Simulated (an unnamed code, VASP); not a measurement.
Two plane-wave programs on Ca2Ge3N

The input INCAR:

```
PREC     = Accurate       # precision mode
ENCUT    = 600            # plane-wave cutoff, eV
EDIFF    = 1E-6           # SCF threshold, eV
ISMEAR   = 0              # smearing method
SIGMA    = 0.1            # smearing width, eV
LREAL    = False          # projectors in reciprocal space
LASPH    = True           # aspherical terms in the spheres
NELM     = 100            # most SCF steps
ALGO     = Normal         # electronic algorithm
ISIF     = 3              # what is computed and relaxed
LWAVE    = False          # write WAVECAR
LCHARG   = False          # write CHGCAR
GGA      = PE             # functional
IBRION   = 2              # ionic algorithm
NSW      = 90             # ionic steps
EDIFFG   = -0.04          # ionic threshold
```

KPOINTS

```
Automatic mesh
0
Gamma
  6 6 2
```

Contents of POSCAR:

```
Ca2Ge3N
1.0
    4.0437377600      0.0000000000      0.0000000000
   -2.0218688800      3.5019796300      0.0000000000
    0.0000000000      0.0000000000      8.7632912400
Ca Ge N
2 3 1
Direct
    0.3333333300      0.6666666700      0.5000000000
    0.6666666700      0.3333333300      0.5000000000
    0.0000000000      0.0000000000      0.3052262900
    0.0000000000      0.0000000000      0.6947737100
    0.0000000000      0.0000000000      0.5000000000
    0.0000000000      0.0000000000      0.0000000000
```

Input for the unnamed code:

```yaml
crystal:
  lattice:
    - [4.04373776, 0.0, 0.0]
    - [-2.02186888, 3.50197963, 0.0]
    - [0.0, 0.0, 8.76329124]
  atoms:
    - { symbol: Ca, position: [0.33333333, 0.66666667, 0.5] }
    - { symbol: Ca, position: [0.66666667, 0.33333333, 0.5] }
    - { symbol: Ge, position: [0.0, 0.0, 0.30522629] }
    - { symbol: Ge, position: [0.0, 0.0, 0.69477371] }
    - { symbol: Ge, position: [0.0, 0.0, 0.5] }
    - { symbol: "N", position: [0.0, 0.0, 0.0] }
basis:
  ecutwfc: 420
kpoints:
  mp_grid: { grid: [6, 6, 2] }
hamiltonian:
  xc: pbe
scf:
  occupations: { method: gaussian, width: 0.1 }
  lower_state_search: "off"
output:
  forces: true
  stress: true
  eigenvalues: true
relax:
  adjacent_minimum: "off"
  f_tol: 0.04
  max_steps: 70
  cell: { stress_tol: 0.4 }
```

Alike in both runs: task relaxation of cell and atoms; functional PBE; k mesh 6 × 6 × 2; occupations gaussian, width 0.1 eV; no spin polarisation.

```csv
,VASP,unnamed code
version,VASP 6.6.1,unnamed code
potentials or method,"VASP PAW PBE potentials, release 64 (Ca_sv, Ge_d, N), cutoff 600 eV","scalar-relativistic, plane waves, PAW"
valence electrons in the cell,67,67
```

The unnamed code gave:

```
gap on the k mesh at the Fermi level, each at its own relaxed structure (eV) : none
relaxed volume (Å³/atom)                                                     : 36.11
relaxed length of the cell vector where the two differ most in proportion (Å)              : 8.551
```

Task: What did VASP give for the same quantities?

Result: gap on the k mesh at the Fermi level, each at its own relaxed structure (eV): none; relaxed volume (Å³/atom): 43.96; relaxed length of the cell vector where the two differ most in proportion (Å): 11.225.

A gap of «none» marks a metal or a gap that the smearing closes. One of these differences is far larger than is usual between the two programs; its cause wasn't traced.

Noted on VASP's run: the volume moved by over 15 %.

Time and hardware:

- unnamed code: 113 s of wall time on 1 thread of an Intel Xeon Platinum 8259CL (Skylake/Cascade Lake), started by `dft run input.yaml --threads 1 --pin off --max-ram 2560MiB --backend cpu --events-out ev --progress --plain --runs-dir out`.

Each time is that of a single run on a host shared with other jobs, which can slow it. The unnamed code's time covers its whole relaxation, of 15 steps. The unnamed code was a development build.
